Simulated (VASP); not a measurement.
**SiNi3: single point with r2SCAN**

SiNi3:

```
Ni Si
1.0
     3.54200    0.00000    0.00000
     0.00000    3.54200    0.00000
     0.00000    0.00000    3.54200
Ni Si
3 1
Direct
  0.50000 0.50000 0.00000
  0.50000 0.00000 0.50000
  0.00000 0.50000 0.50000
  0.00000 0.00000 0.00000
```

| Property | Result |
| --- | --- |
| Program | VASP 6.6.1 |
| Task | single point |
| Functional | r2SCAN |
| Potentials or basis | VASP PAW PBE potentials, release 64 (Ni_sv_GW, Si) |
| Cutoff | 760 eV |
| k mesh | 8 × 8 × 8 |
| Occupations | fermi-dirac, width 0.05 eV |
| Spin | collinear spin, ferromagnetic start |
| Starting moments | [1.0, 1.0, 1.0, 0.0] μB |

| Quantity | Value |
| --- | --- |
| Pressure | -14.2 GPa |
| Band gap on the k mesh | zero (filled and empty bands overlap) |
| Net moment | 0.00 μB per cell |
| Valence electrons inside the program's atomic spheres | Ni 16.41; Si 1.53 |

Levels at points of the mesh, in eV from the Fermi level:
Spin up:
```csv
k point,band 25,band 26,band 27,band 28,band 29,band 30,band 31,band 32,band 33,band 34
"(0.00, 0.00, 0.00)",-1.00,-0.71,-0.71,-0.34,0.04,0.04,0.04,4.94,6.39,6.39
"(0.50, 0.00, 0.00)",-1.29,-1.29,-1.18,-0.64,0.04,3.62,3.62,5.33,5.33,5.45
"(0.50, 0.50, 0.00)",-1.49,-1.49,-1.10,-1.01,-0.92,0.61,0.61,5.65,6.59,7.82
"(0.50, 0.50, 0.50)",-1.51,-1.24,-1.24,-0.51,-0.21,-0.21,-0.21,1.23,4.05,4.05
```
Spin down:
| k point | band 26 | band 27 | band 28 | band 29 | band 30 | band 31 | band 32 | band 33 |
| --- | --- | --- | --- | --- | --- | --- | --- | --- |
| (0.00, 0.00, 0.00) | -0.71 | -0.71 | -0.34 | 0.04 | 0.04 | 0.04 | 4.94 | 6.39 |
| (0.50, 0.00, 0.00) | -1.29 | -1.17 | -0.64 | 0.04 | 3.62 | 3.62 | 5.33 | 5.33 |
| (0.50, 0.50, 0.00) | -1.49 | -1.10 | -1.01 | -0.91 | 0.61 | 0.61 | 5.65 | 6.59 |
| (0.50, 0.50, 0.50) | -1.23 | -1.23 | -0.51 | -0.21 | -0.21 | -0.21 | 1.23 | 4.05 |

Wall time 4.9 min on 1 thread of Intel(R) Xeon(R) 6975P-C (Granite Rapids) (shared host), peak memory 0.34 GiB.

Caveat: the cell stands under tension; the moments typed at the start vanished in this run; the PAW data sets were made with another functional, which shifts forces and pressure a little.
